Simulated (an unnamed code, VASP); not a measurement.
# BaTiO3: VASP beside the unnamed code

```
Ba Ti O
1.0
     4.12957    0.00000    0.00000
     0.00000    4.12957    0.00000
     0.00000    0.00000    4.12957
Ba Ti O
1 1 3
Cartesian
  2.0648 2.0648 2.0648
  0.0000 0.0000 0.0000
  2.0648 0.0000 0.0000
  0.0000 2.0648 0.0000
  0.0000 0.0000 2.0648
```

Change from the starting cell: mode 1 frozen in at +0.000 Å, equal normal strain along x, y and z +0.0250.

Alike in both runs: task single point; functional PBE; k mesh 8 × 8 × 8; occupations gaussian, width 0.05 eV; no spin polarisation; Hubbard terms Ti d U = 4.0 eV.

```csv
,VASP,unnamed code
version,VASP 6.6.1,unnamed code
potentials or method,"VASP PAW PBE potentials, release 64 (Ba_sv, Ti_sv, O_h)","scalar-relativistic, plane waves, PAW"
plane-wave cutoff (eV),1340,520
valence electrons in the cell,40,40
```

```tsv
	VASP	unnamed code	unnamed code less VASP
gap on the k mesh at the Fermi level (eV)	2.00	2.02	+0.021
least direct gap on the mesh (eV)	2.25	2.25	-0.007
pressure (GPa)	-7.7	-10.1	-2.45
```

The programs project onto different local orbitals, so the same U acts differently, and such runs can settle in different states.

Neither program's run includes spin-orbit coupling.

Cost of the runs:

- unnamed code: 8.2 s of wall time on 2 threads of an Arm Neoverse N1, started by `dft run input.yaml --threads 2 --pin off --max-ram 4096MiB --backend cpu --events-out ev --progress --plain --runs-dir out`.

Each run was timed once on a host shared with other jobs, which can slow it. A run may also have computed things that aren't shown. The unnamed code was a development build.
